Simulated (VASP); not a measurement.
Write the native input for VASP 6.6.1 that does the following.

```
Task                   : relaxation of cell and atoms
Functional             : r2SCAN
Potentials or basis    : VASP PAW PBE potentials, release 64 (Co, O)
Cutoff                 : 660 eV
k mesh                 : 11 × 11 × 11
Occupations            : fermi-dirac, width 0.05 eV
Spin                   : collinear spin, ferromagnetic start
Starting moments       : [2.0, 0.0] μB
Dipole correction      : no
Further INCAR settings : ALGO = Normal; EDIFF = 1e-07; IBRION = 2; EDIFFG = -0.01; NSW = 60; ISIF = 3
```

The system is CoO.

```
Co O
1.0
     0.00000    2.13150    2.13150
     2.13150    0.00000    2.13150
     2.13150    2.13150    0.00000
Co O
1 1
Cartesian
  0.0000 0.0000 0.0000
  2.1315 2.1315 2.1315
```

These files were run (other wordings do the same):

POSCAR

```
CoO
1.0
    0.0000000000      2.1315016600      2.1315016600
    2.1315016600      0.0000000000      2.1315016600
    2.1315016600      2.1315016600      0.0000000000
Co O
1 1
Direct
    0.0000000000      0.0000000000      0.0000000000
    0.5000000000      0.5000000000      0.5000000000
```

INCAR.step1

```
SYSTEM = CoO
PREC = Accurate ; ENCUT = 660
ISMEAR = -1 ; SIGMA = 0.05
LREAL = .False. ; LASPH = .True.
NELM = 200 ; ISPIN = 2
MAGMOM = 2 0 ; LMAXMIX = 4
GGA = PE ; ALGO = Normal
EDIFF = 1E-5 ; LWAVE = .True.
LCHARG = .False. ; GGA_COMPAT = .False.
IBRION = 2 ; ISIF = 3
EDIFFG = -0.005 ; NELMIN = 4
NSW = 100
```

INCAR.step2

```
SYSTEM = CoO
PREC = Accurate ; ENCUT = 660
EDIFF = 1E-7 ; ISMEAR = -1
SIGMA = 0.05 ; LREAL = .False.
LASPH = .True. ; NELM = 200
ALGO = Normal ; ISIF = 3
LWAVE = .False. ; LCHARG = .False.
ISPIN = 2 ; MAGMOM = 2 0
LORBIT = 11 ; LMAXMIX = 4
METAGGA = R2SCAN ; LMIXTAU = .True.
IBRION = 2 ; NSW = 60
EDIFFG = -0.01 ; ISTART = 1
GGA_COMPAT = .False. ; NELMIN = 4
```

KPOINTS

```
Automatic mesh
0
Gamma
  11 11 11
  0 0 0
```

Potentials or basis: VASP PAW PBE potentials, release 64 (Co, O).

Launch:

```bash
$ cat potpaw_PBE.64/Co/POTCAR potpaw_PBE.64/O/POTCAR > POTCAR
$ cp INCAR.step1 INCAR
$ mpirun -np 1 vasp_std > vasp.out
$ cp INCAR.step2 INCAR
$ mpirun -np 1 vasp_std > vasp.out
```

It gave:

The relaxed volume is 9.32 Å³/atom and the relaxed cell is a = 2.976 Å, b = 2.976 Å, c = 2.976 Å, α = 60.00°, β = 60.00°, γ = 60.00°. The space group after relaxing (to 0.1 Å) is Fm-3m (No. 225) and the energy gained by relaxing is 9.1 meV/atom. The ionic steps are 3. The pressure after relaxing is 0.0 GPa, the band gap on the k mesh is zero (filled and empty bands overlap) and the net moment is 3.00 μB per cell. The site moments are Co +2.69; O +0.29 μB. The valence electrons inside the program's atomic spheres are Co 7.83; O 5.05.

Caveat: the PAW data sets were made with another functional, which shifts forces and pressure a little; a cell with one magnetic atom can't hold antiferromagnetic order, which such compounds often take; semilocal functionals often make such compounds metallic where correlation or magnetic order opens a gap, which also shifts bond lengths.

It took 16 min on 1 thread of Oxide Virtual Turin-like Processor, on a shared host, peak memory 0.18 GiB.
